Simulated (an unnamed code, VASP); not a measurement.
# Rh in VASP and in the unnamed code

POSCAR

```
Rh
1.0
    0.0000000000      1.9348271250      1.9015500000
    1.9015500000      0.0000000000      1.9015500000
    1.9015500000      1.9348271250      0.0000000000
Rh
1
Direct
    0.0000000000      0.0000000000      0.0000000000
```

INCAR.step1

```
PREC = Accurate
ENCUT = 520
ISMEAR = 0
SIGMA = 0.15
LREAL = F
LASPH = T
NELM = 60
NBANDS = 14
GGA = PE
ALGO = Normal
EDIFF = 1E-4
LWAVE = T
LCHARG = F
```

Contents of INCAR.step2:

```
PREC = Accurate
ENCUT = 520
EDIFF = 1E-6
ISMEAR = 0
SIGMA = 0.15
LREAL = F
LASPH = T
NELM = 60
ALGO = Normal
ISIF = 2
LWAVE = F
LCHARG = F
METAGGA = R2SCAN
LMIXTAU = T
NBANDS = 14
ISTART = 1
```

Contents of KPOINTS:

```
regular mesh
0
Gamma
  22 22 22
```

Input for the unnamed code:

```yaml
crystal:
  lattice:
    - [0.0, 1.934827125, 1.90155]
    - [1.90155, 0.0, 1.90155]
    - [1.90155, 1.934827125, 0.0]
  atoms:
    - { symbol: Rh, position: [0.0, 0.0, 0.0] }
basis:
  ecutwfc: 500
kpoints:
  mp_grid: { grid: [22, 22, 22] }
hamiltonian:
  xc: r2scan
scf:
  occupations: { method: gaussian, width: 0.15 }
output:
  forces: true
  stress: true
  eigenvalues: true
```

Change from the starting cell: strain +0.0175 x Voigt [0, 1, 0, 0, 0, 0], atoms carried along.

Alike in both runs: task single point; functional r2SCAN; k mesh 22 × 22 × 22; occupations gaussian, width 0.15 eV; no spin polarisation.

```csv
,VASP,unnamed code
version,VASP 6.6.1,unnamed code
potentials or method,"VASP PAW PBE potentials, release 64 (Rh_pv)","scalar-relativistic, plane waves, PAW"
plane-wave cutoff (eV),520,500
valence electrons in the cell,15,17
```

The unnamed code gave:

```
gap on the k mesh at the Fermi level (eV)                     : none
pressure (GPa)                                                : -5.2
traceless stress, the component that is largest in VASP (GPa) : -2.71
```

Q: What did VASP give for the same quantities?

A: gap on the k mesh at the Fermi level (eV): none; pressure (GPa): -3.9; traceless stress, the component that is largest in VASP (GPa): -2.73.

VASP's potentials were made for PBE, not for r2SCAN. A gap of «none» marks a metal or a gap that the smearing closes. VASP's potentials hold 15 valence electrons a cell and the unnamed code's 17, so a difference there can come from the potentials and not from the codes.

Cost of the runs:

|  | VASP | unnamed code |
| --- | --- | --- |
| wall time | not given | 20 s |
| run on | 1 core | 1 thread |
| processor | Intel Xeon 6975P-C (Granite Rapids) | Arm Neoverse V1 |
| launch command | `mpirun -np 1 vasp_std > vasp.out` | `dft run input.yaml --threads 1 --pin off --max-ram 2560MiB --backend cpu --events-out ev --progress --plain --runs-dir out` |

Each run was timed once on a host shared with other jobs, which can slow it. A run may also have computed things that aren't shown. The unnamed code was a development build. These times show the scale of the cost.
